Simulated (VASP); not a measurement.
# TiO2 (I4_1/amd) in VASP: electric field gradients with PBE

Aim: the electric field gradients of TiO2 with PBE.

Everything below comes from runs of VASP 6.6.1. Logs are shortened: lines on timing, memory, paths and dates and some standing lists are left out, and cuts for length are marked.

**1. The cell of the first run**

Symmetry: I4_1/amd, No. 141, tetragonal system. The conventional cell has a = 3.784 Å, b = 3.784 Å, c = 9.515 Å, α = 90.00°, β = 90.00°, γ = 90.00°. Within 2.6 Å of Ti (site symmetry -4m2) lie 6 O at 1.93 to 1.98 Å. O (site symmetry 2mm) has 3 Ti at 1.93 to 1.98 Å and 2 O at 2.47 Å within 2.6 Å.

**2. Electric field gradients, PBE**

INCAR

```
SYSTEM = TiO2
  PREC = Accurate
  ENCUT = 520
  EDIFF = 1E-8
  ISMEAR = -1
  SIGMA = 0.02
  LREAL = .FALSE.
  LASPH = .TRUE.
  NELM = 80
  ALGO = Normal
  ISIF = 2
  LWAVE = .FALSE.
  LCHARG = .FALSE.
  GGA = PE
  LEFG = .TRUE.
  NBANDS = 33
```

KPOINTS

```
Automatic mesh
0
G
  11 11 11
  0 0 0
```

POSCAR

```
TiO2
1.0
   -1.8921000000      1.8921000000      4.7573000000
    1.8921000000     -1.8921000000      4.7573000000
    1.8921000000      1.8921000000     -4.7573000000
Ti O
2 4
Direct
    0.0000000000      0.0000000000      0.0000000000
    0.7500000000      0.2500000000      0.5000000000
    0.2081000000      0.2081000000      0.0000000000
    0.9581000000      0.4581000000      0.5000000000
    0.5419000000      0.0419000000      0.5000000000
    0.7919000000      0.7919000000      0.0000000000
```

Potentials or basis: VASP PAW PBE potentials, release 64 (Ti_sv, O).

Launch:

```bash
> cat potpaw_PBE.64/Ti_sv/POTCAR potpaw_PBE.64/O/POTCAR > POTCAR
> mpirun -np 1 vasp_std > vasp.out
```

OUTCAR:

```text
SYSTEM = TiO2
   PREC = Accurate
   ENCUT = 520
   EDIFF = 1E-8
   ISMEAR = -1
   LREAL = .FALSE.
   LASPH = .TRUE.
   NELM = 80
   ISIF = 2
   GGA = PE

 ion  position               nearest neighbor table
   1  0.000  0.000  0.000-   5 1.93   4 1.93   5 1.93   4 1.93   3 1.98   6 1.98
   2  0.750  0.250  0.500-   6 1.93   3 1.93   6 1.93   3 1.93   4 1.98   5 1.98
   3  0.208  0.208  0.000-   2 1.93   2 1.93   1 1.98
   4  0.958  0.458  0.500-   1 1.93   1 1.93   2 1.98
   5  0.542  0.042  0.500-   1 1.93   1 1.93   2 1.98
   6  0.792  0.792  0.000-   2 1.93   2 1.93   1 1.98

  LATTYP: Found a body centered tetragonal cell.
 ALAT       =     3.7842000000
 C/A-ratio  =     2.5142962846

  Lattice vectors:

 A1 = (  -1.8921000000,   1.8921000000,   4.7573000000)
 A2 = (   1.8921000000,  -1.8921000000,   4.7573000000)
 A3 = (   1.8921000000,   1.8921000000,  -4.7573000000)

Analysis of symmetry for initial positions (statically):
=====================================================================
 Subroutine PRICEL returns:
 Original cell was already a primitive cell.

 Routine SETGRP: Setting up the symmetry group for a
 body centered tetragonal supercell.

 Subroutine GETGRP returns: Found 16 space group operations
 (whereof  8 operations were pure point group operations)
 out of a pool of 16 trial point group operations.

The static configuration has the point symmetry D_2d.
 The point group associated with its full space group is D_4h.

Analysis of symmetry for dynamics (positions and initial velocities):
=====================================================================
 Subroutine PRICEL returns:
 Original cell was already a primitive cell.

 Routine SETGRP: Setting up the symmetry group for a
 body centered tetragonal supercell.

 Subroutine GETGRP returns: Found 16 space group operations
 (whereof  8 operations were pure point group operations)
 out of a pool of 16 trial point group operations.

The dynamic configuration has the point symmetry D_2d.
 The point group associated with its full space group is D_4h.

 Subroutine INISYM returns: Found 16 space group operations
 (whereof  8 operations are pure point group operations),
 and found     1 'primitive' translations

----------------------------------------------------------------------------------------

                                     Primitive cell

  volume of cell :      68.1253

  direct lattice vectors                    reciprocal lattice vectors
    -1.892100000  1.892100000  4.757300000     0.000000000  0.264256646  0.105101633
     1.892100000 -1.892100000  4.757300000     0.264256646  0.000000000  0.105101633
     1.892100000  1.892100000 -4.757300000     0.264256646  0.264256646  0.000000000

  length of vectors
     5.458203744  5.458203744  5.458203744     0.284390450  0.284390450  0.373715333

  position of ions in fractional coordinates (direct lattice)
     0.000000000  0.000000000  0.000000000
     0.750000000  0.250000000  0.500000000
     0.208100000  0.208100000  0.000000000
     0.958100000  0.458100000  0.500000000
     0.541900000  0.041900000  0.500000000
     0.791900000  0.791900000  0.000000000

  ion indices of the primitive-cell ions
   primitive index   ion index
                 1           1
                 2           2
                 3           3
                 4           4
                 5           5
                 6           6

----------------------------------------------------------------------------------------

 KPOINTS: Automatic mesh

Automatic generation of k-mesh.
 Grid dimensions read from file:
 generate k-points for:   11   11   11

 Generating k-lattice:

  Cartesian coordinates                     Fractional coordinates (reciprocal lattice)
[... 55 lines left out ...]
   LNONCOLLINEAR =      F non collinear calculations
   LSORBIT =      F    spin-orbit coupling
   LASPH  =      T    aspherical Exc in radial PAW
   ENCUT  =  520.0 eV  38.22 Ry    6.18 a.u.  10.15 10.15 10.15*2*pi/ulx,y,z
   NELM   =     80;   NELMIN=  2; NELMDL= -5     # of ELM steps
   EDIFF  = 0.1E-07   stopping-criterion for ELM
   LREAL  =      F    real-space projection
   EDIFFG = 0.1E-06   stopping-criterion for IOM
   NSW    =      0    number of steps for IOM
   IBRION =     -1    ionic relax: 0-MD 1-quasi-New 2-CG
   NFREE  =      0    steps in history (QN), initial steepest desc. (CG)
   ISIF   =      2    stress and relaxation
   ISYM   =      2    0-nonsym 1-usesym 2-fastsym
   POTIM  = 0.5000    time-step for ionic-motion
   TEBEG  =    0.0;   TEEND  =   0.0 temperature during run
   PSTRESS=    0.0 pullay stress
   NELECT =      48.0000    total number of electrons
   NUPDOWN=      -1.0000    fix difference up-down
   EMIN   =  10.00;   EMAX   =-10.00  energy-range for DOS
   EFERMI =   0.00;   METHOD = LEGACY
   ISMEAR =    -1;   SIGMA  =   0.02  broadening in eV -4-tet -1-fermi 0-gaus
   EFERMI_NEDOS =   21; number of points for ismear=-14 and -15
   IALGO  =     38    algorithm
   IMIX   =      4    mixing-type and parameters
     AMIX     =   0.40;   BMIX     =  1.00
     AMIX_MAG =   1.60;   BMIX_MAG =  1.00
  volume/ion in A,a.u.               =      11.35        76.62
  Fermi-wavevector in a.u.,A,eV,Ry     =   1.456752  2.752862 28.873289  2.122127
  Thomas-Fermi vector in A             =   2.573634
   LORBIT       =      0    0 simple, 1 ext, 2 COOP (PROOUT), +10 PAW based schemes
   GGA     = PE    functional components
   LHFCALC =     F    Hartree Fock is set to
   AEXX    =    0.0000 exact exchange contribution
   IVDW    =     0    specifies the selected vdW correction
   LEPSILON=     F    determine dielectric tensor
   LRPA    =     F    only Hartree local field effects (RPA)
 non-spin polarized calculation
  energy-cutoff  :      520.00
  volume of cell :       68.13
 maximum number of plane-waves:      1849
 NGX is ok and might be reduce to    42

 number of electron      47.9999989 magnetization

 Free energy of the ion-electron system (eV)
  ---------------------------------------------------
  ext. energy  EPLUGINS =         0.00000000
  ---------------------------------------------------
  free energy    TOTEN  =       -53.82579428 eV

  energy without entropy =      -53.82579428  energy(sigma->0) =      -53.82579428

 E-fermi :   3.7931     XC(G=0): -10.7368

 val. band max:        3.4065822221   @ k =  -0.4545   0.4545   0.0000
 cond. band min:       5.5048812379   @ k =   0.0000   0.0000   0.0000
 fundamental gap:      2.0982990158
 Fermi energy:         3.7931150700

 k-point     1 :       0.0000    0.0000    0.0000
  band No.  band energies     occupation
      1     -52.9928      2.00000
      2     -52.9322      2.00000
      3     -29.4598      2.00000
      4     -29.2184      2.00000
      5     -29.2184      2.00000
      6     -29.1465      2.00000
[... 853 lines left out ...]
     32       9.7106      0.00000
     33       9.7392      0.00000

 [... further k-points ...]

------------------------ aborting loop because EDIFF is reached ----------------------------------------

  FORCE on cell =-STRESS in cart. coord.  units (eV):
  Direction    XX          YY          ZZ          XY          YZ          ZX
  --------------------------------------------------------------------------------------
  -------------------------------------------------------------------------------------
  Total        2.3032382      2.3032382      2.8899333      0.0000000      0.0000000      0.0000000
  in kB       54.1677428     54.1677428     67.9656850      0.0000000      0.0000000      0.0000000
  external PRESSURE =      58.7670569 kB  Pullay stress =       0.0000000 kB

 VOLUME and BASIS-vectors are now :
 -----------------------------------------------------------------------------
  energy-cutoff  :      520.00
  volume of cell :       68.13
      direct lattice vectors                 reciprocal lattice vectors
    -1.892100000  1.892100000  4.757300000     0.000000000  0.264256646  0.105101633
     1.892100000 -1.892100000  4.757300000     0.264256646  0.000000000  0.105101633
     1.892100000  1.892100000 -4.757300000     0.264256646  0.264256646  0.000000000

 POSITION                                       TOTAL-FORCE (eV/Angst)
 -----------------------------------------------------------------------------------
      0.00000      0.00000      0.00000         0.000000      0.000000      0.000000
      0.00000      1.89210      2.37865         0.000000      0.000000      0.000000
      0.00000      0.00000      1.97999        -0.000000      0.000000      0.124527
      0.00000      1.89210      4.35864         0.000000     -0.000000      0.124527
      0.00000      1.89210      0.39866         0.000000     -0.000000     -0.124527
      0.00000      0.00000      7.53461        -0.000000      0.000000     -0.124527
 -----------------------------------------------------------------------------------
    total drift:                                0.000000      0.000000      0.000000

  FREE ENERGIE OF THE ION-ELECTRON SYSTEM (eV)
  ---------------------------------------------------
  free  energy   TOTEN  =       -53.8257942805 eV

  energy  without entropy=      -53.8257942805  energy(sigma->0) =      -53.82579428

 Electric field gradients (V/A^2)
---------------------------------------------------------------------
 ion       V_xx      V_yy      V_zz      V_xy      V_xz      V_yz
---------------------------------------------------------------------
   1      -3.875    -3.875     7.750    -0.001     0.000     0.000
   2      -3.875    -3.875     7.750    -0.001     0.000     0.000
   3     -10.964    16.908    -5.943    -0.000    -0.001    -0.001
   4      16.908   -10.964    -5.943    -0.000    -0.001    -0.001
   5     -10.964    16.908    -5.943    -0.000    -0.001    -0.001
   6      16.908   -10.964    -5.943    -0.000    -0.001    -0.001
---------------------------------------------------------------------

 Electric field gradients after diagonalization (V/A^2)
 (convention: |V_zz| > |V_xx| > |V_yy|)
----------------------------------------------------------------------
 ion       V_xx      V_yy      V_zz     asymmetry (V_yy - V_xx)/ V_zz
----------------------------------------------------------------------
   1      -3.876    -3.874     7.750       0.000
   2      -3.876    -3.874     7.750       0.000
   3     -10.964    -5.943    16.908       0.297
   4     -10.964    -5.943    16.908       0.297
   5     -10.964    -5.943    16.908       0.297
   6     -10.964    -5.943    16.908       0.297
----------------------------------------------------------------------

           NMR quadrupolar parameters

 Cq : quadrupolar parameter    Cq=e*Q*V_zz/h
 eta: asymmetry parameters     (V_yy - V_xx)/ V_zz
 Q  : nuclear electric quadrupole moment in mb (millibarn)
----------------------------------------------------------------------
 ion       Cq(MHz)       eta       Q (mb)
----------------------------------------------------------------------
   1       0.019       0.000       1.000
   2       0.019       0.000       1.000
   3       0.041       0.297       1.000
   4       0.041       0.297       1.000
   5       0.041       0.297       1.000
   6       0.041       0.297       1.000
----------------------------------------------------------------------
```

Run time: 8.8 min. Hardware: 1 thread of Intel Xeon Platinum 8559C (Emerald Rapids), shared host; peak memory 0.38 GiB.

Results:

| Quantity | Value |
| --- | --- |
| Free energy | -53.8258 eV |
| Pressure | 5.9 GPa |
| Largest force | 0.125 eV/Å |
| Band gap on the k mesh | 2.10 eV (least direct gap 2.44 eV) |
| Largest electric field gradient by atom | Ti +7.8; O +16.9 V/Å² |

Forces in eV/Å, atoms in the order of the input:
```
Ti   0.000  0.000  0.000
Ti   0.000  0.000  0.000
O    0.000  0.000  0.125
O    0.000  0.000  0.125
O    0.000  0.000 -0.125
O    0.000  0.000 -0.125
```

Electric field gradients, principal values (V/Å²):
| atom | least | middle | greatest (by size) |
| --- | --- | --- | --- |
| 1 Ti | -3.874 | -3.876 | 7.750 |
| 2 Ti | -3.874 | -3.876 | 7.750 |
| 3 O | -5.943 | -10.964 | 16.908 |
| 4 O | -5.943 | -10.964 | 16.908 |
| 5 O | -5.943 | -10.964 | 16.908 |
| 6 O | -5.943 | -10.964 | 16.908 |

Caveat: the cell stands under pressure; without QUAD_EFG the Cq values of the log hold for a quadrupole moment of 1 mb, not for the nuclei. PBE gaps usually lie below the measured ones, often by a third to a half.
